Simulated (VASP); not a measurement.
# Si (a cell with a defect) in VASP: single point with PBEsol

Aim: the single point of Si (a cell with a defect) with PBEsol.

Everything below comes from runs of VASP 6.6.1. Logs are shortened: lines on timing, memory, paths and dates and some standing lists are left out, and cuts for length are marked.

### Step 1. The cell of the first run

The cell holds a defect, 17 atoms: a = 7.679 Å, b = 7.679 Å, c = 7.679 Å, α = 60.00°, β = 60.00°, γ = 60.00°.

### Step 2. Single point, PBEsol

Contents of INCAR:

```
ALGO     = Normal         # electronic algorithm
EDIFF    = 1E-6           # SCF threshold, eV
ENCUT    = 400            # plane-wave cutoff, eV
GGA      = PS             # functional
GGA_COMPAT= False        
ISIF     = 2              # what is computed and relaxed
ISMEAR   = -1             # smearing method
LASPH    = True           # aspherical terms in the spheres
LCHARG   = False          # write CHGCAR
LREAL    = False          # projectors in reciprocal space
LWAVE    = False          # write WAVECAR
NBANDS   = 48             # bands
NELM     = 120            # most SCF steps
PREC     = Accurate       # precision mode
SIGMA    = 0.05           # smearing width, eV
```

Contents of KPOINTS:

```
k-points
0
Gamma
  2 2 2
```

Contents of POSCAR:

```
Si
1.0
    0.0000000000      5.4300000000      5.4300000000
    5.4300000000      0.0000000000      5.4300000000
    5.4300000000      5.4300000000      0.0000000000
Si
17
Direct
    0.0004736334      0.0004671734      0.0004636136
    0.1251266556      0.1249527070      0.1248941342
    0.0005177394      0.0005167716      0.4984478135
    0.1217862049      0.1220319306      0.6280594770
    0.0004978331      0.4985131180      0.0004922609
    0.1217495882      0.6280683510      0.1220793141
   -0.0073831662      0.5024594583      0.5024473994
    0.1218267871      0.6281171218      0.6280885852
    0.4987082389      0.0004302488      0.0004258847
    0.6280978383      0.1218822392      0.1219662354
    0.5021313216     -0.0063166999      0.5020802476
    0.6281319048      0.1219739579      0.6280250608
    0.5020104227      0.5019714296     -0.0059680326
    0.6281154972      0.6280369824      0.1220182213
    0.5022863353      0.5022432777      0.5022331488
    0.6242933734      0.6252650126      0.6255835540
    0.3741458923      0.3753232200      0.3756890819
```

Potentials or basis: VASP PAW PBE potentials, release 64 (Si).

Started as:

```bash
> cat potpaw_PBE.64/Si/POTCAR > POTCAR
> mpirun -np 1 vasp_std > vasp.out
```

OUTCAR:

```text
EDIFF = 1E-6
   ENCUT = 400
   GGA = PS
   ISIF = 2
   ISMEAR = -1
   LASPH = True
   LREAL = False
   NELM = 120
   PREC = Accurate

 ion  position               nearest neighbor table
   1  0.000  0.000  0.000-  10 2.34   6 2.34   4 2.34   2 2.34
   2  0.125  0.125  0.125-   3 2.34   5 2.34   1 2.34   9 2.34
   3  0.001  0.001  0.498-  12 2.34   4 2.34   8 2.34   2 2.34
   4  0.122  0.122  0.628-   3 2.34   1 2.34  11 2.38   7 2.39  17 2.75
   5  0.000  0.499  0.000-  14 2.34   6 2.34   8 2.34   2 2.34
   6  0.122  0.628  0.122-   5 2.34   1 2.34  13 2.38   7 2.38  17 2.75
   7  0.993  0.502  0.502-  16 2.31   6 2.38   4 2.39   8 2.39  17 2.39
   8  0.122  0.628  0.628-   3 2.34   5 2.34  15 2.39   7 2.39  17 2.74
   9  0.499  0.000  0.000-  10 2.34  14 2.34  12 2.34   2 2.34
  10  0.628  0.122  0.122-   1 2.34   9 2.34  13 2.38  11 2.38  17 2.75
  11  0.502  0.994  0.502-  16 2.31  10 2.38  12 2.38   4 2.38  17 2.39
  12  0.628  0.122  0.628-   3 2.34   9 2.34  11 2.38  15 2.38  17 2.75
  13  0.502  0.502  0.994-  16 2.31  10 2.38  14 2.38   6 2.38  17 2.39
  14  0.628  0.628  0.122-   5 2.34   9 2.34  13 2.38  15 2.38  17 2.75
  15  0.502  0.502  0.502-  16 2.31  14 2.38  12 2.38   8 2.39  17 2.39
  16  0.624  0.625  0.626-   7 2.31  15 2.31  11 2.31  13 2.31
  17  0.374  0.375  0.376-   7 2.39  15 2.39  11 2.39  13 2.39   8 2.74   4 2.75   6 2.75  12 2.75
                            14 2.75  10 2.75

  LATTYP: Found a face centered cubic cell.
 ALAT       =    10.8600000000

  Lattice vectors:

 A1 = (   0.0000000000,   5.4300000000,   5.4300000000)
 A2 = (   5.4300000000,   0.0000000000,   5.4300000000)
 A3 = (   5.4300000000,   5.4300000000,   0.0000000000)

Analysis of symmetry for initial positions (statically):
=====================================================================
 Subroutine PRICEL returns:
 Original cell was already a primitive cell.

 Routine SETGRP: Setting up the symmetry group for a
 face centered cubic supercell.

 Subroutine GETGRP returns: Found  1 space group operations
 (whereof  1 operations were pure point group operations)
 out of a pool of 48 trial point group operations.

The static configuration has the point symmetry C_1 .

Analysis of symmetry for dynamics (positions and initial velocities):
=====================================================================
 Subroutine PRICEL returns:
 Original cell was already a primitive cell.

 Routine SETGRP: Setting up the symmetry group for a
 face centered cubic supercell.

 Subroutine GETGRP returns: Found  1 space group operations
 (whereof  1 operations were pure point group operations)
 out of a pool of 48 trial point group operations.

The dynamic configuration has the point symmetry C_1 .

 Subroutine INISYM returns: Found  1 space group operations
 (whereof  1 operations are pure point group operations),
 and found     1 'primitive' translations

----------------------------------------------------------------------------------------

                                     Primitive cell

  volume of cell :     320.2060

  direct lattice vectors                    reciprocal lattice vectors
     0.000000000  5.430000000  5.430000000    -0.092081031  0.092081031  0.092081031
     5.430000000  0.000000000  5.430000000     0.092081031 -0.092081031  0.092081031
     5.430000000  5.430000000  0.000000000     0.092081031  0.092081031 -0.092081031

  length of vectors
     7.679179644  7.679179644  7.679179644     0.159489025  0.159489025  0.159489025

  position of ions in fractional coordinates (direct lattice)
     0.000473633  0.000467173  0.000463614
     0.125126656  0.124952707  0.124894134
     0.000517739  0.000516772  0.498447814
     0.121786205  0.122031931  0.628059477
     0.000497833  0.498513118  0.000492261
     0.121749588  0.628068351  0.122079314
[... 9 lines left out ...]
     0.624293373  0.625265013  0.625583554
     0.374145892  0.375323220  0.375689082

  ion indices of the primitive-cell ions
   primitive index   ion index
                 1           1
                 2           2
                 3           3
                 4           4
                 5           5
                 6           6
[... 9 lines left out ...]
                16          16
                17          17

----------------------------------------------------------------------------------------

 KPOINTS: k-points

Automatic generation of k-mesh.
 Grid dimensions read from file:
 generate k-points for:    2    2    2

 Generating k-lattice:

  Cartesian coordinates                     Fractional coordinates (reciprocal lattice)
    -0.046040516  0.046040516  0.046040516     0.500000000  0.000000000  0.000000000
     0.046040516 -0.046040516  0.046040516     0.000000000  0.500000000  0.000000000
     0.046040516  0.046040516 -0.046040516     0.000000000  0.000000000  0.500000000

  Length of vectors
     0.079744512  0.079744512  0.079744512

  Shift w.r.t. Gamma in fractional coordinates (k-lattice)
     0.000000000  0.000000000  0.000000000

 Subroutine IBZKPT returns following result:
 ===========================================

 Found      8 irreducible k-points:

 Following reciprocal coordinates:
            Coordinates               Weight
  0.000000  0.000000  0.000000      1.000000
  0.500000  0.000000  0.000000      1.000000
  0.000000  0.500000  0.000000      1.000000
  0.000000  0.000000  0.500000      1.000000
  0.500000  0.500000  0.500000      1.000000
  0.500000  0.500000  0.000000      1.000000
  0.000000  0.500000  0.500000      1.000000
  0.500000  0.000000  0.500000      1.000000
   k-points           NKPTS =      8   k-points in BZ     NKDIM =      8   number of bands    NBANDS=     48
   number of dos      NEDOS =    301   number of ions     NIONS =     17
   total plane-waves  NPLWV = 125000
   dimension x,y,z NGX =    50 NGY =   50 NGZ =   50
   dimension x,y,z NGXF=   100 NGYF=  100 NGZF=  100
   ions per type =              17
   NGX,Y,Z   is equivalent  to a cutoff of  10.82, 10.82, 10.82 a.u.
   NGXF,Y,Z  is equivalent  to a cutoff of  21.65, 21.65, 21.65 a.u.
 SYSTEM =  unknown system
   PREC   = accura    normal or accurate (medium, high low for compatibility)
   ISTART =      0    job   : 0-new  1-cont  2-samecut
   ICHARG =      2    charge: 1-file 2-atom 10-const
   ISPIN  =      1    spin polarized calculation?
   LNONCOLLINEAR =      F non collinear calculations
   LSORBIT =      F    spin-orbit coupling
   LASPH  =      T    aspherical Exc in radial PAW
   ENCUT  =  400.0 eV  29.40 Ry    5.42 a.u.  12.52 12.52 12.52*2*pi/ulx,y,z
   NELM   =    120;   NELMIN=  2; NELMDL= -5     # of ELM steps
   EDIFF  = 0.1E-05   stopping-criterion for ELM
   LREAL  =      F    real-space projection
   EDIFFG = 0.1E-04   stopping-criterion for IOM
   NSW    =      0    number of steps for IOM
   IBRION =     -1    ionic relax: 0-MD 1-quasi-New 2-CG
   NFREE  =      0    steps in history (QN), initial steepest desc. (CG)
   ISIF   =      2    stress and relaxation
   ISYM   =      2    0-nonsym 1-usesym 2-fastsym
   POTIM  = 0.5000    time-step for ionic-motion
   TEBEG  =    0.0;   TEEND  =   0.0 temperature during run
   PSTRESS=    0.0 pullay stress
   NELECT =      68.0000    total number of electrons
   NUPDOWN=      -1.0000    fix difference up-down
   EMIN   =  10.00;   EMAX   =-10.00  energy-range for DOS
   EFERMI =   0.00;   METHOD = LEGACY
   ISMEAR =    -1;   SIGMA  =   0.05  broadening in eV -4-tet -1-fermi 0-gaus
   EFERMI_NEDOS =   21; number of points for ismear=-14 and -15
   IALGO  =     38    algorithm
   IMIX   =      4    mixing-type and parameters
     AMIX     =   0.40;   BMIX     =  1.00
     AMIX_MAG =   1.60;   BMIX_MAG =  1.00
  volume/ion in A,a.u.               =      18.84       127.11
  Fermi-wavevector in a.u.,A,eV,Ry     =   0.976715  1.845724 12.979587  0.953973
  Thomas-Fermi vector in A             =   2.107356
   LORBIT       =      0    0 simple, 1 ext, 2 COOP (PROOUT), +10 PAW based schemes
   GGA     = PS    functional components
   LHFCALC =     F    Hartree Fock is set to
   AEXX    =    0.0000 exact exchange contribution
   IVDW    =     0    specifies the selected vdW correction
   LEPSILON=     F    determine dielectric tensor
   LRPA    =     F    only Hartree local field effects (RPA)
 non-spin polarized calculation
  energy-cutoff  :      400.00
  volume of cell :      320.21
 maximum number of plane-waves:      5817
   NGX = 25   NGY = 25   NGZ = 25

 number of electron      68.0000001 magnetization

 Free energy of the ion-electron system (eV)
  ---------------------------------------------------
  ext. energy  EPLUGINS =         0.00000000
  ---------------------------------------------------
  free energy    TOTEN  =       -93.94072107 eV

  energy without entropy =      -93.90394195  energy(sigma->0) =      -93.92233151

 E-fermi :   6.7563     XC(G=0):  -9.8069

 val. band max:        6.5648515309   @ k =   0.0000   0.0000   0.0000
 cond. band min:       6.8109414795   @ k =   0.5000   0.0000   0.5000
 fundamental gap:      0.2460899486
 Fermi energy:         6.7563266654

 k-point     1 :       0.0000    0.0000    0.0000
  band No.  band energies     occupation
      1      -6.3877      2.00000
      2      -3.8283      2.00000
      3      -3.6826      2.00000
      4      -3.6818      2.00000
      5      -3.6813      2.00000
      6      -2.8801      2.00000
[... 38 lines left out ...]
     45       8.0204      0.00000
     46       8.9736      0.00000

 k-point     2 :       0.5000    0.0000    0.0000
  band No.  band energies     occupation
      1      -5.9851      2.00000
      2      -5.0196      2.00000
      3      -3.6329      2.00000
      4      -3.4862      2.00000
      5      -3.4853      2.00000
      6      -3.0089      2.00000
[... 38 lines left out ...]
     45       9.7289      0.00000
     46       9.8414      0.00000

 k-point     3 :       0.0000    0.5000    0.0000
  band No.  band energies     occupation
      1      -5.9856      2.00000
      2      -5.0186      2.00000
      3      -3.6319      2.00000
      4      -3.4873      2.00000
      5      -3.4853      2.00000
      6      -3.0089      2.00000
[... 38 lines left out ...]
     45       9.7299      0.00000
     46       9.8440      0.00000

 k-point     4 :       0.0000    0.0000    0.5000
  band No.  band energies     occupation
      1      -5.9857      2.00000
      2      -5.0183      2.00000
      3      -3.6317      2.00000
      4      -3.4872      2.00000
      5      -3.4857      2.00000
      6      -3.0089      2.00000
[... 38 lines left out ...]
     45       9.7302      0.00000
     46       9.8449      0.00000

 k-point     5 :       0.5000    0.5000    0.5000
  band No.  band energies     occupation
      1      -5.9854      2.00000
      2      -5.0190      2.00000
      3      -3.6323      2.00000
      4      -3.4870      2.00000
      5      -3.4851      2.00000
      6      -3.0089      2.00000
[... 38 lines left out ...]
     45       9.7295      0.00000
     46       9.8430      0.00000

 k-point     6 :       0.5000    0.5000    0.0000
  band No.  band energies     occupation
      1      -5.8517      2.00000
      2      -4.7903      2.00000
      3      -4.0460      2.00000
      4      -3.9376      2.00000
      5      -3.9372      2.00000
      6      -3.6864      2.00000
[... 38 lines left out ...]
     45      10.0354      0.00000
     46      10.0382      0.00000

 k-point     7 :       0.0000    0.5000    0.5000
  band No.  band energies     occupation
      1      -5.8517      2.00000
      2      -4.7903      2.00000
      3      -4.0460      2.00000
      4      -3.9378      2.00000
      5      -3.9370      2.00000
      6      -3.6864      2.00000
[... 38 lines left out ...]
     45      10.0341      0.00000
     46      10.0394      0.00000

 k-point     8 :       0.5000    0.0000    0.5000
  band No.  band energies     occupation
      1      -5.8517      2.00000
      2      -4.7903      2.00000
      3      -4.0460      2.00000
      4      -3.9375      2.00000
      5      -3.9373      2.00000
      6      -3.6863      2.00000
[... 38 lines left out ...]
     45      10.0364      0.00000
     46      10.0372      0.00000
 [bands above 46 left out]

------------------------ aborting loop because EDIFF is reached ----------------------------------------

  FORCE on cell =-STRESS in cart. coord.  units (eV):
  Direction    XX          YY          ZZ          XY          YZ          ZX
  --------------------------------------------------------------------------------------
  -------------------------------------------------------------------------------------
  Total        6.8994027      6.8993830      6.8993876     -0.0016056      0.0026822     -0.0012769
  in kB       34.5217332     34.5216345     34.5216578     -0.0080335      0.0134208     -0.0063888
  external PRESSURE =      34.5216752 kB  Pullay stress =       0.0000000 kB

 VOLUME and BASIS-vectors are now :
 -----------------------------------------------------------------------------
  energy-cutoff  :      400.00
  volume of cell :      320.21
      direct lattice vectors                 reciprocal lattice vectors
     0.000000000  5.430000000  5.430000000    -0.092081031  0.092081031  0.092081031
     5.430000000  0.000000000  5.430000000     0.092081031 -0.092081031  0.092081031
     5.430000000  5.430000000  0.000000000     0.092081031  0.092081031 -0.092081031

 POSITION                                       TOTAL-FORCE (eV/Angst)
 -----------------------------------------------------------------------------------
      0.00505      0.00509      0.00511         0.013935      0.015323      0.015649
      1.35667      1.35761      1.35793         0.000176     -0.000033     -0.000089
      2.70938      2.70938      0.00562        -0.014663     -0.013758      0.014363
      4.07300      4.07166      1.32393         0.000944     -0.000543      0.014662
      2.70960      0.00538      2.70963        -0.015230      0.014604     -0.013880
      4.07330      1.32399      4.07151         0.001053      0.014312     -0.000851
[... 9 lines left out ...]
      6.79211      6.78683      6.78510         0.004291     -0.000795     -0.002273
      4.07800      4.07160      4.06962        -0.000701      0.000709      0.000505
 -----------------------------------------------------------------------------------
    total drift:                                0.000011     -0.000004     -0.000014

  FREE ENERGIE OF THE ION-ELECTRON SYSTEM (eV)
  ---------------------------------------------------
  free  energy   TOTEN  =       -93.9407210710 eV

  energy  without entropy=      -93.9039419467  energy(sigma->0) =      -93.92233151
```

Wall time 1.9 min (1 thread of Intel Xeon 8481C, shared host); peak memory 0.34 GiB.

What came out:

| Property | Result |
| --- | --- |
| Free energy | -93.9407 eV |
| Pressure | 3.5 GPa |
| Largest force | 0.027 eV/Å |
| Band gap on the k mesh | zero (bands 34 and 35 overlap by 0.25 eV) |

Forces on the atoms (eV/Å):
```
Si   0.014  0.015  0.016
Si   0.000  0.000  0.000
Si  -0.015 -0.014  0.014
Si   0.001 -0.001  0.015
Si  -0.015  0.015 -0.014
Si   0.001  0.014 -0.001
Si  -0.002  0.006  0.004
Si  -0.015  0.000 -0.001
Si   0.015 -0.016 -0.016
Si   0.014  0.000  0.000
Si  -0.002  0.005 -0.008
Si   0.001 -0.014  0.000
Si  -0.006 -0.011  0.008
Si   0.001  0.000 -0.014
Si   0.005  0.000 -0.002
Si   0.004 -0.001 -0.002
Si  -0.001  0.001  0.001
```

Levels at points of the mesh, in eV from the Fermi level:
```
           k point  band 31  band 32  band 33  band 34  band 35  band 36  band 37  band 38
(0.00, 0.00, 0.00)    -0.73    -0.73    -0.73    -0.20    -0.20    -0.19     0.08     0.08
(0.50, 0.00, 0.00)    -1.47    -1.32    -1.32    -0.29     0.56     0.56     0.91     0.91
(0.00, 0.50, 0.00)    -1.47    -1.32    -1.32    -0.29     0.55     0.56     0.91     0.92
(0.00, 0.00, 0.50)    -1.47    -1.32    -1.32    -0.29     0.55     0.56     0.92     0.92
(0.50, 0.50, 0.50)    -1.47    -1.32    -1.32    -0.29     0.55     0.56     0.91     0.91
(0.50, 0.50, 0.00)    -1.92    -1.78    -0.93     0.05     0.76     1.08     1.08     1.18
(0.00, 0.50, 0.50)    -1.92    -1.78    -0.93     0.05     0.76     1.08     1.08     1.18
(0.50, 0.00, 0.50)    -1.92    -1.78    -0.93     0.05     0.76     1.08     1.08     1.18
```

Caveat: the k points lie up to 0.50 Å⁻¹ apart; the PAW data sets were made with another functional, which shifts forces and pressure a little.

The gap in the log of VASP goes by the Fermi energy; the results here count the filled bands.